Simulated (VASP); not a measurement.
# AlNi (C2/m) in VASP: notebook, part 2 of 2

VASP 6.6.1. Earlier steps stand in the parts before.

## Step 4: Single point, PBE, collinear spin, ferromagnetic start

This run uses another cell than the first one, of 12.45 Å³/atom.

The input, INCAR:

```
SYSTEM = AlNi
ALGO = Normal ; EDIFF = 1E-6
ENCUT = 600 ; GGA = PE
GGA_COMPAT = .False. ; ISIF = 2
ISMEAR = 0 ; ISPIN = 2
LASPH = .True. ; LCHARG = .False.
LMAXMIX = 4 ; LORBIT = 11
LREAL = .False. ; LWAVE = .False.
MAGMOM = 1 0 ; NBANDS = 18
NELM = 200 ; PREC = Accurate
SIGMA = 0.020999999999999998
```

The input, KPOINTS:

```
k-points
0
Gamma
  11 11 7
  0 0 0
```

The input, POSCAR:

```
AlNi
1.0
    2.3006810000     -1.3946800000      0.0000000000
    2.3006810000      1.3946800000      0.0000000000
   -1.3564510000      0.0000000000      3.8808380000
Ni Al
1 1
Direct
    0.5000000000      0.5000000000      0.5000000000
    0.0000000000      0.0000000000      0.0000000000
```

Potentials or basis: VASP PAW PBE potentials, release 64 (Ni, Al).

Launch:

```bash
$ cat potpaw_PBE.64/Ni/POTCAR potpaw_PBE.64/Al/POTCAR > POTCAR
$ mpirun -np 1 vasp_std > vasp.out
```

OUTCAR:

```text
SYSTEM = AlNi
   EDIFF = 1E-6
   ENCUT = 600
   GGA = PE
   ISIF = 2
   ISMEAR = 0
   ISPIN = 2
   LASPH = .True.
   LORBIT = 11
   LREAL = .False.
   NELM = 200
   PREC = Accurate

 ion  position               nearest neighbor table
   1  0.500  0.500  0.500-   2 2.48   2 2.48   2 2.48   2 2.48   2 2.53   2 2.53
   2  0.000  0.000  0.000-   1 2.48   1 2.48   1 2.48   1 2.48   1 2.53   1 2.53

  LATTYP: Found a base centered monoclinic cell.
 ALAT       =     4.6013620000
 B/A-ratio  =     0.6062031199
 C/A-ratio  =     0.8934454424
 COS(beta)  =    -0.3299511685

  Lattice vectors:

 A1 = (   2.3006810000,  -1.3946800000,   0.0000000000)
 A2 = (   2.3006810000,   1.3946800000,   0.0000000000)
 A3 = (  -1.3564510000,   0.0000000000,   3.8808380000)

Analysis of symmetry for initial positions (statically):
=====================================================================
 Subroutine PRICEL returns:
 Original cell was already a primitive cell.

 Routine SETGRP: Setting up the symmetry group for a
 base centered monoclinic supercell.

 Subroutine GETGRP returns: Found  4 space group operations
 (whereof  4 operations were pure point group operations)
 out of a pool of  4 trial point group operations.

The static configuration has the point symmetry C_2h.

Analysis of symmetry for dynamics (positions and initial velocities):
=====================================================================
 Subroutine PRICEL returns:
 Original cell was already a primitive cell.

 Routine SETGRP: Setting up the symmetry group for a
 base centered monoclinic supercell.

 Subroutine GETGRP returns: Found  4 space group operations
 (whereof  4 operations were pure point group operations)
 out of a pool of  4 trial point group operations.

The dynamic configuration has the point symmetry C_2h.

Analysis of structural, dynamic, and magnetic symmetry:
=====================================================================
 Subroutine PRICEL returns:
 Original cell was already a primitive cell.

 Routine SETGRP: Setting up the symmetry group for a
[... 153 lines left out ...]
  free energy    TOTEN  =       -10.03811182 eV

  energy without entropy =      -10.03789704  energy(sigma->0) =      -10.03800443

 E-fermi :   9.3435     XC(G=0): -11.8502

 val. band max:        9.3330553176   @ k =   0.4545   0.1818   0.4286
 cond. band min:       9.3486508123   @ k =  -0.4545   0.1818   0.1429
 fundamental gap:      0.0155954947
 Fermi energy:         9.3435316895

 spin component 1

 k-point     1 :       0.0000    0.0000    0.0000
  band No.  band energies     occupation
      1      -1.5191      1.00000
      2       5.7431      1.00000
      3       7.5071      1.00000
      4       7.6471      1.00000
      5       7.8028      1.00000
      6       7.9655      1.00000
[... 493 lines left out ...]
     17      33.3900      0.00000
     18      34.2061      0.00000

 [... further k-points ...]

 spin component 2

 k-point     1 :       0.0000    0.0000    0.0000
  band No.  band energies     occupation
      1      -1.5191      1.00000
      2       5.7433      1.00000
      3       7.5074      1.00000
      4       7.6472      1.00000
      5       7.8032      1.00000
      6       7.9657      1.00000
[... 493 lines left out ...]
     17      33.3900      0.00000
     18      34.2061      0.00000

 [... further k-points ...]

------------------------ aborting loop because EDIFF is reached ----------------------------------------

  FORCE on cell =-STRESS in cart. coord.  units (eV):
  Direction    XX          YY          ZZ          XY          YZ          ZX
  --------------------------------------------------------------------------------------
  -------------------------------------------------------------------------------------
  Total        0.4609349      0.1253968      0.3292430      0.0000000      0.0000000     -0.1086585
  in kB       29.6526622      8.0669744     21.1807136      0.0000000      0.0000000     -6.9901682
  external PRESSURE =      19.6334500 kB  Pullay stress =       0.0000000 kB

 VOLUME and BASIS-vectors are now :
 -----------------------------------------------------------------------------
  energy-cutoff  :      600.00
  volume of cell :       24.90
      direct lattice vectors                 reciprocal lattice vectors
     2.300681000 -1.394680000  0.000000000     0.217326957 -0.358505177  0.075961266
     2.300681000  1.394680000  0.000000000     0.217326957  0.358505177  0.075961266
    -1.356451000  0.000000000  3.880838000     0.000000000  0.000000000  0.257676306

 POSITION                                       TOTAL-FORCE (eV/Angst)
 -----------------------------------------------------------------------------------
      1.62246      0.00000      1.94042         0.000000      0.000000      0.000000
      0.00000      0.00000      0.00000        -0.000000      0.000000      0.000000
 -----------------------------------------------------------------------------------
    total drift:                                0.000000      0.000000     -0.000000

  FREE ENERGIE OF THE ION-ELECTRON SYSTEM (eV)
  ---------------------------------------------------
  free  energy   TOTEN  =       -10.0381118216 eV

  energy  without entropy=      -10.0378970379  energy(sigma->0) =      -10.03800443

 total charge

# of ion       s       p       d       tot
------------------------------------------
    1        0.455   0.480   8.420   9.355
    2        0.414   0.411   0.000   0.825
--------------------------------------------------
tot          0.869   0.891   8.420  10.179

 magnetization (x)

# of ion       s       p       d       tot
------------------------------------------
    1        0.000   0.000   0.000   0.000
    2       -0.000   0.000   0.000  -0.000
--------------------------------------------------
tot         -0.000   0.000   0.000   0.000
```

stdout:

```text
POSCAR found type information on POSCAR NiAl
 POSCAR found :  2 types and       2 ions
 scaLAPACK will be used
 LDA part: xc-table for (Slater+PW92), standard interpolation
 POSCAR, INCAR and KPOINTS ok, starting setup
 FFT: planning ... GRIDC
 FFT: planning ... GRID_SOFT
 FFT: planning ... GRID
 WAVECAR not read
 entering main loop
```

Run time: 3.1 min. Hardware: 1 thread of Oxide Virtual Turin-like, shared host; peak memory 0.29 GiB.

What came out:

```
Free energy                                           : -10.0381 eV
Pressure                                              : 2.0 GPa
Net moment                                            : 0.00 μB per cell
Valence electrons inside the program's atomic spheres : Ni 9.36; Al 0.82
```

Stress tensor (GPa, compression positive):
```
 2.97  0.00 -0.70
 0.00  0.81  0.00
-0.70  0.00  2.12
```

Levels at points of the mesh, in eV from the Fermi level:
Spin up:
| k point | band 5 | band 6 | band 7 | band 8 | band 9 | band 10 |
| --- | --- | --- | --- | --- | --- | --- |
| (0.00, 0.00, 0.00) | -1.54 | -1.38 | -1.25 | 2.72 | 13.61 | 13.90 |
Spin down:
| k point | band 5 | band 6 | band 7 | band 8 | band 9 | band 10 |
| --- | --- | --- | --- | --- | --- | --- |
| (0.00, 0.00, 0.00) | -1.54 | -1.38 | -1.25 | 2.72 | 13.61 | 13.90 |

Caveat: the moments typed at the start vanished in this run.

## Step 5: Overview

```tsv
cell	cutoff (eV)	smearing	gap on the mesh (eV)	pressure (GPa)	moment (μB)
a = 2.743, b = 2.743, c = 4.192 Å, angles 106.4, 106.4, 62.4°, 2 atoms	520	fermi-dirac 0.05 eV	none	-5.9	0.00
a = 2.690, b = 2.690, c = 4.111 Å, angles 106.4, 106.4, 62.4°, 2 atoms	600	gaussian 0.02 eV	none	2.0	0.00
a = 2.690, b = 2.690, c = 4.111 Å, angles 106.4, 106.4, 62.4°, 2 atoms	600	gaussian 0.021 eV	none	2.0	0.00
```

Alike in all rows: task single point; level PBE; potentials or basis VASP PAW PBE potentials, release 64 (Ni, Al); spin collinear, ferromagnetic start; k mesh 11 × 11 × 7.

Caveats: the moments typed at the start vanished in this run; the cell stands under tension (at least some runs).

Absolute energies hang on the potentials; compare differences alone.
